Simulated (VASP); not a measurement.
System: PtSe2, a slab with vacuum.

```
CELL_PARAMETERS angstrom
3.70279 0.00000 0.00000
-1.85139 3.20671 0.00000
0.00000 0.00000 30.06206
ATOMIC_POSITIONS crystal
Pt 0.00000 0.00000 0.29938
Se 0.33333 0.66667 0.34324
Se 0.66667 0.33333 0.25553
```

Base run:

| Quantity | Value |
| --- | --- |
| Program | VASP 6.6.1 |
| Functional | r2SCAN |
| Potentials or basis | VASP PAW PBE potentials, release 64 (Pt, Se) |
| Cutoff | 440 eV |
| k mesh | 6 × 6 × 1 |
| Occupations | gaussian, width 0.01 eV |
| Spin | no spin polarisation |

Its results: band gap on the k mesh 1.87 eV (least direct gap 1.94 eV).

Problem. The run is repeated on the same cell with these changes: functional from r2SCAN to PBE; cutoff from 440 eV to 400 eV; further incar settings from ALGO = Normal; EDIFF = 1e-06; NBANDS = 18 to ALGO = Normal; EDIFF = 1e-06; NBANDS = 18; NELMDL = -8. What comes out?

Solution. Band gap on the k mesh 1.65 eV (least direct gap 1.71 eV).

Caveats: spin-orbit coupling is left out, which moves the levels of the heavy elements.

A k mesh can miss the band edges.

Wall time of the runs with 3 atoms in the input: PBE single point, 2.9 min; r2SCAN single point, 6 min. They ran on one MPI rank of Intel Xeon 8481C. Launch command: `mpirun -np 1 vasp_std > vasp.out`. The times give a sense of scale, and aren't a controlled comparison. The hosts were shared with other jobs, which can slow a run.
